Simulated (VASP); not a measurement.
A run of VASP 6.6.1:

POSCAR

```
Ag
1.0
    0.0000000000      1.9818070000      2.0124535000
    1.9818070000      0.0000000000      2.0124535000
    1.9818070000      1.9818070000      0.0000000000
Ag
1
Direct
    0.0000000000      0.0000000000      0.0000000000
```

INCAR.step1

```
SYSTEM = Ag
  PREC = Accurate
  ENCUT = 520
  ISMEAR = 0
  SIGMA = 0.15
  LREAL = .False.
  LASPH = .True.
  NELM = 100
  NBANDS = 12
  GGA = PE
  ALGO = Normal
  EDIFF = 1E-4
  LWAVE = .True.
  LCHARG = .False.
```

The input INCAR.step2:

```
SYSTEM = Ag
  PREC = Accurate
  ENCUT = 520
  EDIFF = 1E-6
  ISMEAR = 0
  SIGMA = 0.15
  LREAL = .False.
  LASPH = .True.
  NELM = 100
  ALGO = Normal
  ISIF = 2
  LWAVE = .False.
  LCHARG = .False.
  METAGGA = R2SCAN
  LMIXTAU = .True.
  NBANDS = 12
  ISTART = 1
```

KPOINTS

```
regular mesh
0
Gamma
  20 20 20
  0 0 0
```

Potentials or basis: VASP PAW PBE potentials, release 64 (Ag).

Launch:

```console
$ cat potpaw_PBE.64/Ag/POTCAR > POTCAR
$ cp INCAR.step1 INCAR
$ mpirun -np 1 vasp_std > vasp.out
$ cp INCAR.step2 INCAR
$ mpirun -np 1 vasp_std > vasp.out
```

Hardware: 1 thread of Intel(R) Xeon(R) Platinum 8259CL CPU @ 2.50GHz (Skylake/Cascade Lake) (shared host).

Q: How long does it take, and how much memory?

A: Run time: 7.1 min on 1 thread of Intel(R) Xeon(R) Platinum 8259CL CPU @ 2.50GHz (Skylake/Cascade Lake), with other jobs on the host, peak memory 0.24 GiB. Counts: k points 641.
